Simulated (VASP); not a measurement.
Set up this calculation in VASP 6.6.1, as the native input.

| Property | Result |
| --- | --- |
| Task | single point |
| Functional | PBE |
| Potentials or basis | VASP PAW PBE potentials, release 64 (Al, Si) |
| Cutoff | 520 eV |
| k mesh | 6 × 6 × 6 |
| Occupations | gaussian, width 0.2 eV |
| Spin | no spin polarisation |
| Dipole correction | no |
| Further INCAR settings | ALGO = Fast; EDIFF = 1e-07; NBANDS = 19 |

The structure of Al2Si lies in POSCAR:

```
Al2Si
1.0
   -0.5646136589      3.3475861024      3.3682828027
    2.7852243759      2.7901706108      0.0014054041
   -3.3354906130      6.1207507145     -2.2168117212
Al Si
4 2
Direct
    0.2137423782      0.0630406991      0.6421708946
    0.7154271308      0.5794351403      0.1438319072
    0.7404841328      0.7446837266      0.7494132051
    0.2447230855      0.2645717204      0.2470755377
    0.2915245674      0.4165786556      0.8581306957
    0.7940987055      0.9316900579      0.3593777599
```

These files were run (other wordings do the same):

INCAR

```
SYSTEM = Al2Si
PREC = Accurate
ENCUT = 520
EDIFF = 1E-7
ISMEAR = 0
SIGMA = 0.2
LREAL = .False.
LASPH = .True.
NELM = 60
ALGO = Fast
ISIF = 2
LWAVE = .False.
LCHARG = .False.
GGA = PE
NBANDS = 19
```

KPOINTS

```
Automatic mesh
0
Gamma
  6 6 6
  0 0 0
```

Potentials or basis: VASP PAW PBE potentials, release 64 (Al, Si).

Launch:

```console
$ cat potpaw_PBE.64/Al/POTCAR potpaw_PBE.64/Si/POTCAR > POTCAR
$ mpirun -np 1 vasp_std > vasp.out
```

Results of the run:

* Pressure: -0.1 GPa
* Largest force: 0.006 eV/Å
* Band gap on the k mesh: zero (bands 10 and 11 overlap by 2.44 eV)

Wall time 2.8 min on 1 thread of AMD EPYC 9R45 96-Core Processor (Zen 5), on a shared host, peak memory 0.32 GiB.
